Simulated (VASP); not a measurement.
Input of a VASP 6.6.1 run:

INCAR

```
ALGO = Normal ; EDIFF = 1E-6
ENCUT = 520 ; GGA = PE
GGA_COMPAT = False ; ISIF = 2
ISMEAR = -1 ; LASPH = True
LCHARG = False ; LREAL = False
LWAVE = False ; NBANDS = 87
NELECT = 136.0 ; NELM = 120
PREC = Accurate ; SIGMA = 0.01
```

KPOINTS

```
k-points
0
Gamma
  1 1 1
```

POSCAR

```
Si12N16O
1.0
    7.6633883300      0.0000000000      0.0000000000
   -3.8316941700      6.6366889800      0.0000000000
    0.0000000000      0.0000000000      5.8522780000
Si N O
12 16 1
Direct
    0.2389917762      0.8131256439      0.3773885998
    0.4400355222      0.2682977921      0.1619765842
    0.9150068421      0.7059832115      0.1196857019
    0.1715610267      0.3982300524      0.3779377876
    0.6031831770      0.7744271301      0.3790170255
    0.7736365162      0.1782070854      0.1343957003
    0.2394925474      0.8311778685      0.8543468031
    0.3109748144      0.1761932800      0.6582506846
    0.8146022163      0.5805304440      0.6241366183
    0.1226469486      0.4399597463      0.8790009634
    0.6041578738      0.7819492545      0.8705435729
    0.7432858869      0.1803894990      0.6230269649
    0.3403615709      0.6545477742      0.3626083723
    0.6781082835      0.3278868434      0.1646329857
    0.9754640588      0.6870227027      0.3910480671
    0.2490189965      0.9302212321      0.1241461872
    0.7040182895      0.7368389591      0.1211447918
    0.3143699110      0.2879571434      0.3941593342
    0.0355169370      0.3255852439      0.1239377213
    0.7144649527      0.0318922584      0.3786349521
    0.3417431012      0.6695691200      0.8763216648
    0.6429207250      0.3333666843      0.6317613415
    0.9834676988      0.6275905067      0.8664723378
    0.3562637585      0.9659634525      0.6066726495
    0.6622727689      0.6952656685      0.6281060127
    0.3320524858      0.2403861330      0.9230099800
    0.0179635726      0.3588973368      0.6113364744
    0.6991457810      0.0414183941      0.8779242886
    0.0728559716     -0.0090394473     -0.2867483397
```

Potentials or basis: VASP PAW PBE potentials, release 64 (Si, N, O).

The run is started by

```console
$ cat potpaw_PBE.64/Si/POTCAR potpaw_PBE.64/N/POTCAR potpaw_PBE.64/O/POTCAR > POTCAR
$ mpirun -np 1 vasp_gam > vasp.out
```

Task: Predict the largest force.

Result: 4.491 eV/Å.

Forces in eV/Å, atoms in the order of the input:
```
Si  -0.122  0.455 -0.202
Si   0.287 -1.651 -0.384
Si   0.172 -0.474  0.164
Si  -0.116  0.434 -0.523
Si   0.401 -0.138 -0.004
Si  -0.597 -0.495 -0.205
Si  -0.920  1.439  0.064
Si   1.187 -1.587 -0.571
Si  -0.411 -0.201  0.148
Si   0.996  1.421 -1.749
Si  -0.021 -0.363  0.061
Si  -0.461 -0.210 -0.053
N    0.095  0.318  0.032
N    0.190  0.557  0.300
N    0.281 -0.183  0.040
N   -0.316 -1.252  0.260
N    0.109  0.044 -0.304
N    0.104  0.212  0.676
N   -0.494 -0.571  1.334
N    0.158  0.122  0.049
N    0.109  0.014  0.109
N    0.518  0.214 -0.101
N   -0.438  0.013  0.258
N    0.885 -0.623  0.010
N    0.026  0.115  0.035
N   -1.607  4.192 -0.110
N    0.384 -0.883  0.817
N    0.202  0.042  0.068
O   -0.600 -0.962 -0.218
```

Caveat: the k points lie up to 1.07 Å⁻¹ apart; the cell carries a net charge on a neutralising background, which shifts energy and pressure.

Run time: the PBE single point behind this (29 atoms in its input) took 47 s on one MPI rank of Intel Xeon 6975P-C. The host was shared with other jobs, which can slow a run.
